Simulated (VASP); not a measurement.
# MnCo (Pm-3m) in VASP: single point with LDA

Aim: the single point of MnCo with LDA.

Program: VASP 6.6.1. These are calculated values, not measurements. Logs are shortened: lines on timing, memory, paths and dates and some standing lists are left out, and cuts for length are marked.

**1. The cell of the first run**

The structure is cubic, space group Pm-3m (No. 221). Conventional cell: a = 2.854 Å, b = 2.854 Å, c = 2.854 Å, α = 90.00°, β = 90.00°, γ = 90.00°. Within 3.3 Å of Mn (site symmetry m-3m) lie 8 Co at 2.47 Å and 6 Mn at 2.85 Å. Co (site symmetry m-3m) has 8 Mn at 2.47 Å and 6 Co at 2.85 Å within 3.3 Å.

**2. Single point, LDA, non-collinear spin, typed start, spin-orbit coupling**

Input file INCAR:

```
PREC = Accurate ; ENCUT = 600
EDIFF = 1E-6 ; ISMEAR = -1
SIGMA = 0.1 ; LREAL = False
LASPH = True ; NELM = 200
ALGO = Normal ; ISIF = 2
LWAVE = False ; LCHARG = False
MAGMOM = 2.828 2.828 0 1.768 1.768 0 ; LORBIT = 11
LSORBIT = True ; GGA_COMPAT = False
LORBMOM = True ; LMAXMIX = 4
NBANDS = 34
```

Input file KPOINTS:

```
regular mesh
0
Gamma
  5 5 5
```

Input file POSCAR:

```
MnCo
1.0
    2.8536000000      0.0000000000      0.0000000000
    0.0000000000      2.8536000000      0.0000000000
    0.0000000000      0.0000000000      2.8536000000
Mn Co
1 1
Direct
    0.0000000000      0.0000000000      0.0000000000
    0.5000000000      0.5000000000      0.5000000000
```

Potentials or basis: VASP PAW LDA potentials, release 64 (Mn_pv, Co).

Command:

```console
$ cat potpaw_LDA.64/Mn_pv/POTCAR potpaw_LDA.64/Co/POTCAR > POTCAR
$ mpirun -np 1 vasp_ncl > vasp.out
```

OUTCAR:

```text
PREC = Accurate
   ENCUT = 600
   EDIFF = 1E-6
   ISMEAR = -1
   LREAL = False
   LASPH = True
   NELM = 200
   ISIF = 2
   LORBIT = 11
   LSORBIT = True

 ion  position               nearest neighbor table
   1  0.000  0.000  0.000-   2 2.47   2 2.47   2 2.47   2 2.47   2 2.47   2 2.47   2 2.47   2 2.47

   2  0.500  0.500  0.500-   1 2.47   1 2.47   1 2.47   1 2.47   1 2.47   1 2.47   1 2.47   1 2.47

  LATTYP: Found a simple cubic cell.
 ALAT       =     2.8536000000

  Lattice vectors:

 A1 = (   2.8536000000,   0.0000000000,   0.0000000000)
 A2 = (   0.0000000000,   2.8536000000,   0.0000000000)
 A3 = (   0.0000000000,   0.0000000000,   2.8536000000)

Analysis of symmetry for initial positions (statically):
=====================================================================
 Subroutine PRICEL returns:
 Original cell was already a primitive cell.

 Routine SETGRP: Setting up the symmetry group for a
 simple cubic supercell.

 Subroutine GETGRP returns: Found 48 space group operations
 (whereof 48 operations were pure point group operations)
 out of a pool of 48 trial point group operations.

The static configuration has the point symmetry O_h .

Analysis of symmetry for dynamics (positions and initial velocities):
=====================================================================
 Subroutine PRICEL returns:
 Original cell was already a primitive cell.

 Routine SETGRP: Setting up the symmetry group for a
 simple cubic supercell.

 Subroutine GETGRP returns: Found 48 space group operations
 (whereof 48 operations were pure point group operations)
 out of a pool of 48 trial point group operations.

The dynamic configuration has the point symmetry O_h .

Analysis of structural, dynamic, and magnetic symmetry:
=====================================================================
 Subroutine PRICEL returns:
 Original cell was already a primitive cell.

 Routine SETGRP: Setting up the symmetry group for a
 simple cubic supercell.

 Subroutine GETGRP returns: Found  4 space group operations
 (whereof  4 operations were pure point group operations)
 out of a pool of 48 trial point group operations.

The overall configuration has the point symmetry C_2h.

 Subroutine INISYM returns: Found  4 space group operations
 (whereof  4 operations are pure point group operations),
 and found     1 'primitive' translations

----------------------------------------------------------------------------------------

                                     Primitive cell

  volume of cell :      23.2370

  direct lattice vectors                    reciprocal lattice vectors
     2.853600000  0.000000000  0.000000000     0.350434539  0.000000000  0.000000000
     0.000000000  2.853600000  0.000000000     0.000000000  0.350434539  0.000000000
     0.000000000  0.000000000  2.853600000     0.000000000  0.000000000  0.350434539

  length of vectors
     2.853600000  2.853600000  2.853600000     0.350434539  0.350434539  0.350434539

  position of ions in fractional coordinates (direct lattice)
     0.000000000  0.000000000  0.000000000
     0.500000000  0.500000000  0.500000000

  ion indices of the primitive-cell ions
   primitive index   ion index
                 1           1
                 2           2

----------------------------------------------------------------------------------------

 KPOINTS: regular mesh

Automatic generation of k-mesh.
 Grid dimensions read from file:
 generate k-points for:    5    5    5

 Generating k-lattice:

  Cartesian coordinates                     Fractional coordinates (reciprocal lattice)
     0.070086908  0.000000000  0.000000000     0.200000000  0.000000000  0.000000000
     0.000000000  0.070086908  0.000000000     0.000000000  0.200000000  0.000000000
     0.000000000  0.000000000  0.070086908     0.000000000  0.000000000  0.200000000

  Length of vectors
     0.070086908  0.070086908  0.070086908

[... 90 lines left out ...]

 number of electron      22.0000002 magnetization       2.7702058      2.7702058      0.0000000

 Free energy of the ion-electron system (eV)
  ---------------------------------------------------
  ext. energy  EPLUGINS =         0.00000000
  ---------------------------------------------------
  free energy    TOTEN  =       -17.92687540 eV

  energy without entropy =      -17.87065958  energy(sigma->0) =      -17.89876749

 E-fermi :   9.2024     XC(G=0): -13.6012

 val. band max:        9.0867617633   @ k =   0.2000   0.2000   0.4000
 cond. band min:       9.2667432770   @ k =   0.2000   0.0000   0.0000
 fundamental gap:      0.1799815138
 Fermi energy:         9.2023692507

 k-point     1 :       0.0000    0.0000    0.0000
  band No.  band energies     occupation
      1     -39.9120      1.00000
      2     -39.5281      1.00000
      3     -38.9595      1.00000
      4     -36.9878      1.00000
      5     -36.6071      1.00000
      6     -36.2993      1.00000
[... 877 lines left out ...]
     33      20.3381      0.00000
     34      20.9102      0.00000

 [... further k-points ...]

------------------------ aborting loop because EDIFF is reached ----------------------------------------

  FORCE on cell =-STRESS in cart. coord.  units (eV):
  Direction    XX          YY          ZZ          XY          YZ          ZX
  --------------------------------------------------------------------------------------
  -------------------------------------------------------------------------------------
  Total       -2.6335087     -2.6335087     -2.6343326      0.0006038     -0.0000021      0.0000022
  in kB     -181.5791798   -181.5791798   -181.6359858      0.0416305     -0.0001456      0.0001502
  external PRESSURE =    -181.5981152 kB  Pullay stress =       0.0000000 kB

 VOLUME and BASIS-vectors are now :
 -----------------------------------------------------------------------------
  energy-cutoff  :      600.00
  volume of cell :       23.24
      direct lattice vectors                 reciprocal lattice vectors
     2.853600000  0.000000000  0.000000000     0.350434539  0.000000000  0.000000000
     0.000000000  2.853600000  0.000000000     0.000000000  0.350434539  0.000000000
     0.000000000  0.000000000  2.853600000     0.000000000  0.000000000  0.350434539

 POSITION                                       TOTAL-FORCE (eV/Angst)
 -----------------------------------------------------------------------------------
      0.00000      0.00000      0.00000         0.000000      0.000000      0.000000
      1.42680      1.42680      1.42680         0.000000      0.000000      0.000000
 -----------------------------------------------------------------------------------
    total drift:                                0.000000     -0.000000     -0.000000

  FREE ENERGIE OF THE ION-ELECTRON SYSTEM (eV)
  ---------------------------------------------------
  free  energy   TOTEN  =       -17.9268754012 eV

  energy  without entropy=      -17.8706595809  energy(sigma->0) =      -17.89876749

 orbital moment (x)

 # of ion     p       d       tot
 ----------------------------------------
  1         0.000   0.012   0.012
  2        -0.000   0.031   0.031
 ----------------------------------------
           -0.000   0.043   0.043

 orbital moment (y)

 # of ion     p       d       tot
 ----------------------------------------
  1         0.000   0.012   0.012
  2        -0.000   0.031   0.031
 ----------------------------------------
           -0.000   0.043   0.043

 orbital moment (z)

 # of ion     p       d       tot
 ----------------------------------------
  1        -0.000   0.000   0.000
  2        -0.000  -0.000  -0.000
 ----------------------------------------
           -0.000   0.000   0.000

 Spin-Orbit-Coupling matrix elements

 Ion:    1  E_soc:     -0.0293011
 l=   1
     0.0000000    -0.0037783    -0.0037781
    -0.0037783     0.0000000    -0.0037783
    -0.0037781    -0.0037783     0.0000000
 l=   2
     0.0000000    -0.0002285     0.0000000    -0.0002285    -0.0009906
    -0.0002285     0.0000000    -0.0006139    -0.0002324    -0.0002040
     0.0000000    -0.0006139     0.0000000    -0.0006139     0.0000000
    -0.0002285    -0.0002324    -0.0006139     0.0000000    -0.0002040
    -0.0009906    -0.0002040     0.0000000    -0.0002040     0.0000000
 l=   3
     0.0000000     0.0000000     0.0000000     0.0000000     0.0000000     0.0000000     0.0000000
     0.0000000     0.0000000     0.0000000     0.0000000     0.0000000     0.0000000     0.0000000
     0.0000000     0.0000000     0.0000000     0.0000000     0.0000000     0.0000000     0.0000000
     0.0000000     0.0000000     0.0000000     0.0000000     0.0000000     0.0000000     0.0000000
     0.0000000     0.0000000     0.0000000     0.0000000     0.0000000     0.0000000     0.0000000
     0.0000000     0.0000000     0.0000000     0.0000000     0.0000000     0.0000000     0.0000000
     0.0000000     0.0000000     0.0000000     0.0000000     0.0000000     0.0000000     0.0000000

 Ion:    2  E_soc:     -0.0164458
 l=   1
     0.0000000    -0.0003345    -0.0003430
    -0.0003345     0.0000000    -0.0003345
    -0.0003430    -0.0003345     0.0000000
 l=   2
     0.0000000    -0.0004364     0.0000000    -0.0004364    -0.0019774
    -0.0004364     0.0000000    -0.0014828    -0.0004064    -0.0004942
     0.0000000    -0.0014828     0.0000000    -0.0014828     0.0000000
    -0.0004364    -0.0004064    -0.0014828     0.0000000    -0.0004942
    -0.0019774    -0.0004942     0.0000000    -0.0004942     0.0000000
 l=   3
     0.0000000     0.0000000     0.0000000     0.0000000     0.0000000     0.0000000     0.0000000
     0.0000000     0.0000000     0.0000000     0.0000000     0.0000000     0.0000000     0.0000000
     0.0000000     0.0000000     0.0000000     0.0000000     0.0000000     0.0000000     0.0000000
     0.0000000     0.0000000     0.0000000     0.0000000     0.0000000     0.0000000     0.0000000
     0.0000000     0.0000000     0.0000000     0.0000000     0.0000000     0.0000000     0.0000000
     0.0000000     0.0000000     0.0000000     0.0000000     0.0000000     0.0000000     0.0000000
     0.0000000     0.0000000     0.0000000     0.0000000     0.0000000     0.0000000     0.0000000

 total charge

# of ion       s       p       d       tot
------------------------------------------
    1        0.368   6.328   5.038  11.734
    2        0.499   0.507   7.296   8.302
--------------------------------------------------
tot          0.867   6.835  12.334  20.036

 magnetization (x)

# of ion       s       p       d       tot
------------------------------------------
    1        0.001  -0.003   1.886   1.885
    2       -0.005  -0.008   0.853   0.841
--------------------------------------------------
tot         -0.004  -0.010   2.740   2.726

 magnetization (y)

# of ion       s       p       d       tot
------------------------------------------
    1        0.001  -0.003   1.886   1.885
    2       -0.005  -0.008   0.853   0.841
--------------------------------------------------
tot         -0.004  -0.010   2.740   2.726

 magnetization (z)

# of ion       s       p       d       tot
------------------------------------------
    1        0.000   0.000   0.000   0.000
    2        0.000   0.000   0.000   0.000
--------------------------------------------------
tot          0.000   0.000   0.000   0.000
```

Run time: 38 s. Hardware: 1 thread of Intel Xeon 8481C, shared host; peak memory 0.21 GiB.

Results:

```yaml
Free_energy: -17.9269 eV
Pressure: -18.2 GPa
Net_moment: 3.92 μB per cell
Valence_electrons_inside_the_program's_atomic_spheres: Mn 11.73; Co 8.30
```

Moments on the atoms (μB; x, y, z):
```
Mn  1.89 1.89 0.00
Co  0.84 0.84 0.00
```

Caveat: the k points lie up to 0.44 Å⁻¹ apart.
